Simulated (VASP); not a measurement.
Hf2S: single point with PBEsol+D3(BJ)

The system is Hf2S.

```
CELL_PARAMETERS angstrom
3.37427 0.00000 0.00000
-1.68714 2.92221 0.00000
0.00000 0.00000 11.71741
ATOMIC_POSITIONS crystal
Hf 0.66667 0.33333 0.89981
Hf 0.33333 0.66667 0.39981
Hf 0.66667 0.33333 0.60019
Hf 0.33333 0.66667 0.10019
S 0.00000 0.00000 0.75000
S 0.00000 0.00000 0.25000
```

```yaml
Program: VASP 6.6.1
Task: single point
Functional: PBEsol
Dispersion: D3(BJ)
Potentials_or_basis: VASP PAW PBE potentials, release 64 (Hf_pv, S)
Cutoff: 520 eV
k_mesh: 12 × 12 × 4
Occupations: gaussian, width 0.1 eV
Spin: no spin polarisation
Dipole_correction: no
Further_INCAR_settings: ALGO = Fast; EDIFF = 1e-06; NBANDS = 35
```

The pressure is -7.3 GPa, the largest force is 0.193 eV/Å and the band gap on the k mesh is zero (bands 26 and 27 overlap by 0.92 eV). The dispersion energy per atom is -0.472 eV.

Forces in eV/Å, atoms in the order of the input:
```
Hf   0.000  0.000 -0.193
Hf   0.000  0.000 -0.193
Hf   0.000  0.000  0.193
Hf   0.000  0.000  0.193
S    0.000  0.000  0.000
S    0.000  0.000  0.000
```

Stress tensor (GPa, compression positive):
```
-7.43  0.00  0.00
 0.00 -7.43  0.00
 0.00  0.00 -6.95
```

Levels at points of the mesh, in eV from the Fermi level:
| k point | band 24 | band 25 | band 26 | band 27 | band 28 | band 29 |
| --- | --- | --- | --- | --- | --- | --- |
| (0.00, 0.00, 0.00) | -0.16 | -0.06 | 0.42 | 0.42 | 0.52 | 0.52 |
| (0.50, 0.00, 0.00) | -1.34 | -1.23 | -0.77 | -0.50 | 0.80 | 1.03 |
| (0.00, 0.00, 0.50) | -1.18 | 0.36 | 0.36 | 0.36 | 0.36 | 1.38 |
| (0.50, 0.00, 0.50) | -1.77 | -1.03 | -1.03 | 0.33 | 0.33 | 1.36 |

Wall time 6.8 min on 1 thread of Oxide Virtual Turin-like Processor, on a shared host, peak memory 0.33 GiB.

Caveat: three body term missing; the cell stands under tension; the PAW data sets were made with another functional, which shifts forces and pressure a little; spin-orbit coupling is left out, which moves the levels of the heavy elements.
